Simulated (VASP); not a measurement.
AgI, 4 atoms in the cell. It takes space group P6_3mc (No. 186, hexagonal). The conventional cell has a = 4.590 Å, b = 4.590 Å, c = 7.520 Å, α = 90.00°, β = 90.00°, γ = 120.00°. I (site symmetry 3m) has 4 Ag at 2.78 to 2.82 Å within 3.7 Å. Ag (site symmetry 3m) has 4 I at 2.78 to 2.82 Å within 3.7 Å. 

| Quantity | Value |
| --- | --- |
| Program | VASP 6.6.1 |
| Task | band structure |
| Functional | r2SCAN |
| Potentials or basis | VASP PAW PBE potentials, release 64 (I, Ag) |
| Cutoff | 500 eV |
| k mesh | 7 × 7 × 4 |
| Occupations | gaussian, width 0.03 eV |
| Spin | non-collinear spin, zero start, spin-orbit coupling |
| Starting moments | [[0.0, 0.0, 0.0], [0.0, 0.0, 0.0], [0.0, 0.0, 0.0], [0.0, 0.0, 0.0]] μB |
| Tolerance level | tight |
| Purpose | bands |
| Route | KPOINTS_OPT |
| Further INCAR settings | ALGO = Normal; EDIFF = 1e-07; NBANDS = 84 |

Potentials or basis: VASP PAW PBE potentials, release 64 (I, Ag).

Run with:

```console
$ cat potpaw_PBE.64/I/POTCAR potpaw_PBE.64/Ag/POTCAR > POTCAR
$ mpirun -np 8 vasp_ncl > vasp.out
```

Hardware: 8 MPI ranks on Intel(R) Xeon(R) Platinum 8559C (Emerald Rapids) (shared host).

Question: Estimate the wall time of this run.

Answer: Wall time 26 min on 8 MPI ranks on Intel(R) Xeon(R) Platinum 8559C (Emerald Rapids), on a shared host, peak memory 1.2 GiB a rank. Counts: k points 32.
